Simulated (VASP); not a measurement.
Write the native input for VASP 6.6.1 that does the following.

```
Task                   : dielectric tensor
Functional             : r2SCAN
Potentials or basis    : VASP PAW PBE potentials, release 64 (Na_pv, F)
Cutoff                 : 520 eV
k mesh                 : 8 × 8 × 8
Occupations            : gaussian, width 0.01 eV
Spin                   : no spin polarisation
Dipole correction      : no
Further INCAR settings : ALGO = Normal; EDIFF = 1e-08
```

The structure of NaF lies in POSCAR:

```
NaF
1.0
    0.0000000000      2.5312613675      2.5312613675
    2.5312613675      0.0000000000      2.5312613675
    2.5312613675      2.5312613675      0.0000000000
Na F
1 1
Direct
    0.0000000000      0.0000000000      0.0000000000
    0.2500000000      0.2500000000      0.2500000000
```

The input as run:

INCAR

```
SYSTEM = NaF
  PREC = Accurate
  ENCUT = 520
  EDIFF = 1E-8
  ISMEAR = 0
  SIGMA = 0.01
  LREAL = .False.
  LASPH = .True.
  NELM = 80
  ALGO = Normal
  ISIF = 2
  LWAVE = .False.
  LCHARG = .False.
  METAGGA = R2SCAN
  LMIXTAU = .True.
  LCALCEPS = .True.
```

KPOINTS

```
Automatic mesh
0
Gamma
  8 8 8
  0 0 0
```

Potentials or basis: VASP PAW PBE potentials, release 64 (Na_pv, F).

Run with:

```bash
$ cat potpaw_PBE.64/Na_pv/POTCAR potpaw_PBE.64/F/POTCAR > POTCAR
$ mpirun -np 1 vasp_std > vasp.out
```

Results of the run:

```yaml
Band_gap_on_the_k_mesh: 6.27 eV
Electronic_dielectric_tensor_diagonal: 1.65
Born_charges_mean_of_the_diagonal: Na +0.96; F -0.96 e
```

Caveat: the structure was generated, so it needn't be the stable form of NaF.

Wall time 26 min on 1 thread of Intel(R) Xeon(R) Platinum 8488C (Sapphire Rapids), with other jobs on the host, peak memory 0.36 GiB.
